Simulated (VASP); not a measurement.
# ReS (Fm-3m) in VASP: notebook

Runs on ReS. Level: PBE. Tasks: single point.

All numbers are computed with VASP 6.6.1; they aren't measurements. Logs are shortened: lines on timing, memory, paths and dates and some standing lists are left out, and cuts for length are marked.

## 1. The cell of the first run

Symmetry: Fm-3m, No. 225, cubic system. The conventional cell has a = 4.988 Å, b = 4.988 Å, c = 4.988 Å, α = 90.00°, β = 90.00°, γ = 90.00°. Within 3.3 Å of Re (site symmetry m-3m) lie 6 S at 2.49 Å. S (site symmetry m-3m) has 6 Re at 2.49 Å within 3.3 Å.

## 2. Single point, PBE, collinear spin

Input file INCAR:

```
SYSTEM = ReS
  PREC = Accurate
  ENCUT = 600
  EDIFF = 1E-6
  ISMEAR = 0
  SIGMA = 0.1
  LREAL = .False.
  LASPH = .True.
  NELM = 200
  ALGO = Normal
  ISIF = 2
  LWAVE = .False.
  LCHARG = .False.
  ISPIN = 2
  MAGMOM = 2 -2 0 0
  LORBIT = 11
  LMAXMIX = 4
  GGA = PE
  NBANDS = 25
  GGA_COMPAT = .False.
```

Input file KPOINTS:

```
regular mesh
0
Gamma
  14 14 7
  0 0 0
```

Input file POSCAR:

```
ReS
1.0
    0.0000000000      2.4940947467      2.4940947467
    2.4940947467      0.0000000000      2.4940947467
    4.9881894934      4.9881894934      0.0000000000
Re S
2 2
Direct
    1.0000000000      0.0000000000      0.0000000000
    1.0000000000      0.0000000000      0.5000000000
    0.5000000000      0.5000000000      0.2500000000
    0.5000000000      0.5000000000      0.7500000000
```

Potentials or basis: VASP PAW PBE potentials, release 64 (Re, S).

Started as:

```console
> cat potpaw_PBE.64/Re/POTCAR potpaw_PBE.64/S/POTCAR > POTCAR
> mpirun -np 1 vasp_std > vasp.out
```

OUTCAR:

```text
SYSTEM = ReS
   PREC = Accurate
   ENCUT = 600
   EDIFF = 1E-6
   ISMEAR = 0
   LREAL = .False.
   LASPH = .True.
   NELM = 200
   ISIF = 2
   ISPIN = 2
   LORBIT = 11
   GGA = PE

 ion  position               nearest neighbor table
   1  0.000  0.000  0.000-   4 2.49   3 2.49   4 2.49   3 2.49   4 2.49   3 2.49
   2  0.000  0.000  0.500-   3 2.49   3 2.49   4 2.49   3 2.49   4 2.49   4 2.49
   3  0.500  0.500  0.250-   1 2.49   1 2.49   2 2.49   1 2.49   2 2.49   2 2.49
   4  0.500  0.500  0.750-   2 2.49   1 2.49   2 2.49   1 2.49   2 2.49   1 2.49

  LATTYP: Found a trigonal (rhomboedric) cell.
 ALAT       =     6.1092594996
 COS(alpha) =     0.8333333333

  Lattice vectors:

 A1 = (   4.9881894934,   2.4940947467,  -2.4940947467)
 A2 = (   2.4940947467,   2.4940947467,  -4.9881894934)
 A3 = (   2.4940947467,   4.9881894934,  -2.4940947467)

Analysis of symmetry for initial positions (statically):
=====================================================================
 Subroutine PRICEL returns following result:

  LATTYP: Found a face centered cubic cell.
 ALAT       =     4.9881894934
[... 12 lines left out ...]
 Subroutine GETGRP returns: Found 12 space group operations
 (whereof 12 operations were pure point group operations)
 out of a pool of 12 trial point group operations.

The static configuration has the point symmetry D_3d.

Analysis of symmetry for dynamics (positions and initial velocities):
=====================================================================
 Subroutine PRICEL returns following result:

  LATTYP: Found a face centered cubic cell.
 ALAT       =     4.9881894934
[... 12 lines left out ...]
 Subroutine GETGRP returns: Found 12 space group operations
 (whereof 12 operations were pure point group operations)
 out of a pool of 12 trial point group operations.

The dynamic configuration has the point symmetry D_3d.

Analysis of structural, dynamic, and magnetic symmetry:
=====================================================================
 Subroutine PRICEL returns following result:

  LATTYP: Found a face centered cubic cell.
 ALAT       =     4.9881894934
[... 12 lines left out ...]
 Subroutine GETGRP returns: Found 12 space group operations
 (whereof 12 operations were pure point group operations)
 out of a pool of 12 trial point group operations.

The overall configuration has the point symmetry D_3d.

 Subroutine INISYM returns: Found 12 space group operations
 (whereof 12 operations are pure point group operations),
 and found     2 'primitive' translations

----------------------------------------------------------------------------------------

                                     Primitive cell

  volume of cell :      31.0291

  direct lattice vectors                    reciprocal lattice vectors
     0.000000000  2.494094747  2.494094747    -0.200473539  0.200473539  0.200473539
     2.494094747  0.000000000  2.494094747     0.200473539 -0.200473539  0.200473539
     2.494094747  2.494094747  0.000000000     0.200473539  0.200473539 -0.200473539

  length of vectors
     3.527182617  3.527182617  3.527182617     0.347230355  0.347230355  0.347230355

  position of ions in fractional coordinates (direct lattice)
     0.000000000  0.000000000  0.000000000
     0.500000000  0.500000000  0.500000000

  ion indices of the primitive-cell ions
   primitive index   ion index
                 1           1
                 2           3

----------------------------------------------------------------------------------------

 KPOINTS: regular mesh

Automatic generation of k-mesh.
 Grid dimensions read from file:
 generate k-points for:   14   14    7

 Generating k-lattice:

  Cartesian coordinates                     Fractional coordinates (reciprocal lattice)
    -0.014319538  0.014319538  0.014319538     0.071428571  0.000000000  0.000000000
     0.014319538 -0.014319538  0.014319538     0.000000000  0.071428571  0.000000000
     0.014319538  0.014319538 -0.014319538     0.000000000  0.000000000  0.142857143

  Length of vectors
     0.024802168  0.024802168  0.024802168

  Shift w.r.t. Gamma in fractional coordinates (k-lattice)
     0.000000000  0.000000000  0.000000000

 -----------------------------------------------------------------------------
[... 30 lines left out ...]
  0.357143  0.000000  0.000000      6.000000
[... 16 lines left out ...]
  0.214286  0.142857  0.000000     12.000000
  0.285714  0.142857  0.000000     12.000000
 [... further k-points ...]
   k-points           NKPTS =    144   k-points in BZ     NKDIM =    144   number of bands    NBANDS=     25
   number of dos      NEDOS =    301   number of ions     NIONS =      4
   total plane-waves  NPLWV =  43904
   dimension x,y,z NGX =    28 NGY =   28 NGZ =   56
   dimension x,y,z NGXF=    56 NGYF=   56 NGZF=  112
   ions per type =               2   2
   NGX,Y,Z   is equivalent  to a cutoff of  13.20, 13.20, 13.20 a.u.
   NGXF,Y,Z  is equivalent  to a cutoff of  26.39, 26.39, 26.39 a.u.
 SYSTEM =  ReS
   PREC   = accura    normal or accurate (medium, high low for compatibility)
   ISTART =      0    job   : 0-new  1-cont  2-samecut
   ICHARG =      2    charge: 1-file 2-atom 10-const
   ISPIN  =      2    spin polarized calculation?
   LNONCOLLINEAR =      F non collinear calculations
   LSORBIT =      F    spin-orbit coupling
   LASPH  =      T    aspherical Exc in radial PAW
   ENCUT  =  600.0 eV  44.10 Ry    6.64 a.u.   7.04  7.04 14.09*2*pi/ulx,y,z
   NELM   =    200;   NELMIN=  2; NELMDL= -5     # of ELM steps
   EDIFF  = 0.1E-05   stopping-criterion for ELM
   LREAL  =      F    real-space projection
   EDIFFG = 0.1E-04   stopping-criterion for IOM
   NSW    =      0    number of steps for IOM
   IBRION =     -1    ionic relax: 0-MD 1-quasi-New 2-CG
   NFREE  =      0    steps in history (QN), initial steepest desc. (CG)
   ISIF   =      2    stress and relaxation
   ISYM   =      2    0-nonsym 1-usesym 2-fastsym
   POTIM  = 0.5000    time-step for ionic-motion
   TEBEG  =    0.0;   TEEND  =   0.0 temperature during run
   PSTRESS=    0.0 pullay stress
   NELECT =      26.0000    total number of electrons
   NUPDOWN=      -1.0000    fix difference up-down
   EMIN   =  10.00;   EMAX   =-10.00  energy-range for DOS
   EFERMI =   0.00;   METHOD = LEGACY
   ISMEAR =     0;   SIGMA  =   0.10  broadening in eV -4-tet -1-fermi 0-gaus
   EFERMI_NEDOS =   21; number of points for ismear=-14 and -15
   IALGO  =     38    algorithm
   IMIX   =      4    mixing-type and parameters
     AMIX     =   0.40;   BMIX     =  1.00
     AMIX_MAG =   1.60;   BMIX_MAG =  1.00
  volume/ion in A,a.u.               =      15.51       104.70
  Fermi-wavevector in a.u.,A,eV,Ry     =   1.224991  2.314898 20.416952  1.500604
  Thomas-Fermi vector in A             =   2.360046
   LORBIT       =     11    0 simple, 1 ext, 2 COOP (PROOUT), +10 PAW based schemes
   GGA     = PE    functional components
   LHFCALC =     F    Hartree Fock is set to
   AEXX    =    0.0000 exact exchange contribution
   IVDW    =     0    specifies the selected vdW correction
   LEPSILON=     F    determine dielectric tensor
   LRPA    =     F    only Hartree local field effects (RPA)
 spin polarized calculation
 Gauss-broadening in eV      SIGMA  =   0.10
  energy-cutoff  :      600.00
  volume of cell :       62.06
 maximum number of plane-waves:      2093
   NGX = 15   NGY = 15   NGZ = 29

 number of electron      26.0000003 magnetization       0.0000000

 number of electron      26.0000003 magnetization      -0.0000000

 Free energy of the ion-electron system (eV)
  ---------------------------------------------------
  ext. energy  EPLUGINS =         0.00000000
  ---------------------------------------------------
  free energy    TOTEN  =       -28.98677066 eV

  energy without entropy =      -28.95764693  energy(sigma->0) =      -28.97220880

 E-fermi :   8.5550     XC(G=0): -12.2110

 val. band max:        8.5510009734   @ k =   0.1429   0.0000   0.1429
 cond. band min:       8.5552742117   @ k =  -0.0714  -0.0714   0.2857
 fundamental gap:      0.0042732383
 Fermi energy:         8.5550112009

 spin component 1

 k-point     1 :       0.0000    0.0000    0.0000
  band No.  band energies     occupation
      1      -8.0789      1.00000
      2      -5.9990      1.00000
      3      -0.5934      1.00000
      4       2.0922      1.00000
      5       2.0922      1.00000
      6       5.5828      1.00000
[... 661 lines left out ...]
     24      17.9510      0.00000
     25      18.1270      0.00000

 [... further k-points ...]

 spin component 2

 k-point     1 :       0.0000    0.0000    0.0000
  band No.  band energies     occupation
      1      -8.0789      1.00000
      2      -5.9990      1.00000
      3      -0.5934      1.00000
      4       2.0922      1.00000
      5       2.0922      1.00000
      6       5.5828      1.00000
[... 661 lines left out ...]
     24      17.9510      0.00000
     25      18.1260      0.00000

 [... further k-points ...]

------------------------ aborting loop because EDIFF is reached ----------------------------------------

  FORCE on cell =-STRESS in cart. coord.  units (eV):
  Direction    XX          YY          ZZ          XY          YZ          ZX
  --------------------------------------------------------------------------------------
  -------------------------------------------------------------------------------------
  Total       -1.7152987     -1.7152987     -1.7152987     -0.6927868      0.6927868      0.6927868
  in kB      -44.2844755    -44.2844755    -44.2844755    -17.8859223     17.8859223     17.8859223
  external PRESSURE =     -44.2844755 kB  Pullay stress =       0.0000000 kB

 VOLUME and BASIS-vectors are now :
 -----------------------------------------------------------------------------
  energy-cutoff  :      600.00
  volume of cell :       62.06
      direct lattice vectors                 reciprocal lattice vectors
     0.000000000  2.494094747  2.494094747    -0.200473539  0.200473539  0.200473539
     2.494094747  0.000000000  2.494094747     0.200473539 -0.200473539  0.200473539
     4.988189493  4.988189493  0.000000000     0.100236769  0.100236769 -0.100236769

 POSITION                                       TOTAL-FORCE (eV/Angst)
 -----------------------------------------------------------------------------------
      0.00000      0.00000      0.00000        -0.000000     -0.000000      0.000000
      2.49409      2.49409      0.00000        -0.000000     -0.000000      0.000000
      2.49409      2.49409      2.49409        -0.000000      0.000000      0.000000
      4.98819      4.98819      2.49409         0.000000      0.000000     -0.000000
 -----------------------------------------------------------------------------------
    total drift:                                0.000000      0.000000      0.000000

  FREE ENERGIE OF THE ION-ELECTRON SYSTEM (eV)
  ---------------------------------------------------
  free  energy   TOTEN  =       -28.9867706608 eV

  energy  without entropy=      -28.9576469339  energy(sigma->0) =      -28.97220880

 total charge

# of ion       s       p       d       tot
------------------------------------------
    1        0.451   0.372   4.932   5.755
    2        0.451   0.372   4.932   5.755
    3        1.307   2.334   0.000   3.641
    4        1.307   2.334   0.000   3.641
--------------------------------------------------
tot          3.516   5.412   9.864  18.793

 magnetization (x)

# of ion       s       p       d       tot
------------------------------------------
    1        0.020   0.007   0.886   0.912
    2       -0.020  -0.007  -0.886  -0.912
    3        0.000   0.000   0.000   0.000
    4        0.000   0.000   0.000   0.000
--------------------------------------------------
tot          0.000   0.000   0.000   0.000
```

It took 20 min on 1 thread of Intel Xeon 8259CL, shared host; peak memory 0.52 GiB.

What came out:

| Quantity | Value |
| --- | --- |
| Free energy | -28.9868 eV |
| Pressure | -4.4 GPa |
| Band gap on the k mesh | zero (filled and empty bands overlap) |
| Net moment | 0.00 μB per cell |
| Site moments | Re +0.91, -0.91; S +0.00 μB |
| Valence electrons inside the program's atomic spheres | Re 5.75; S 3.64 |

Levels at points of the mesh, in eV from the Fermi level:
Spin up:
| k point | band 10 | band 11 | band 12 | band 13 | band 14 | band 15 | band 16 | band 17 |
| --- | --- | --- | --- | --- | --- | --- | --- | --- |
| (0.00, 0.00, 0.00) | -2.64 | -2.63 | -2.25 | -2.25 | -0.18 | -0.18 | 0.29 | 2.14 |
| (0.50, 0.00, 0.00) | -1.23 | -0.38 | -0.29 | 0.10 | 0.39 | 0.68 | 0.76 | 2.26 |
Spin down:
| k point | band 9 | band 10 | band 11 | band 12 | band 13 | band 14 | band 15 | band 16 | band 17 | band 18 |
| --- | --- | --- | --- | --- | --- | --- | --- | --- | --- | --- |
| (0.00, 0.00, 0.00) | -2.64 | -2.64 | -2.63 | -2.25 | -2.25 | -0.18 | -0.18 | 0.29 | 2.14 | 2.48 |
| (0.50, 0.00, 0.00) | -4.43 | -1.23 | -0.38 | -0.29 | 0.10 | 0.39 | 0.68 | 0.76 | 2.26 | 2.48 |

Caveat: the cell stands under tension; spin-orbit coupling is left out, which moves the levels of the heavy elements.

(Part 1 of 2 ends here.)

The gap in the log of VASP goes by the Fermi energy; the results here count the filled bands.